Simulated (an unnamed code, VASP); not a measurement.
# Two plane-wave programs on TiAl3

```
Ti Al
1.0
    -1.92258    1.92258    4.31030
     1.92258   -1.92258    4.31030
     1.92258    1.92258   -4.31030
Ti Al
1 3
Direct
  0.00000 0.00000 0.00000
  0.50000 0.50000 0.00000
  0.75000 0.25000 0.50000
  0.25000 0.75000 0.50000
```

Alike in both runs: functional PBE; k mesh 14 × 14 × 14; occupations gaussian, width 0.1 eV; no spin polarisation.

The unnamed code relaxed the structure, and its values are those at the end. VASP's run is a single point on that final structure, the one shown.

```csv
,VASP,unnamed code
version,VASP 6.6.1,unnamed code
potentials or method,"VASP PAW PBE potentials, release 64 (Ti_sv, Al)","scalar-relativistic, plane waves, PAW"
plane-wave cutoff (eV),520,420
valence electrons in the cell,21,21
```

|  | VASP | unnamed code | unnamed code less VASP |
| --- | --- | --- | --- |
| gap on the k mesh at the Fermi level (eV) | none | none | - |
| pressure (GPa) | 0.0 | 0.0 | +0.03 |

A gap of «none» marks a metal or a gap that the smearing closes. The functional is the same, so the differences come from potentials, cutoffs and numerics.

Cost of the runs:

|  | unnamed code | VASP |
| --- | --- | --- |
| wall time | 39 s | not given |
| run on | 5 threads | 1 core |
| processor | Intel Xeon at 2.3 GHz | Intel Xeon 8259CL |
| launch command | `dft run input.yaml --threads 5 --pin off --max-ram 6144MiB --backend cpu --events-out ev --progress --plain --runs-dir out` | `mpirun -np 1 vasp_std > vasp.out` |

Each run was timed once on a shared host, so it is rough. The unnamed code's time covers its whole relaxation, of 5 steps. The unnamed code was a development build.
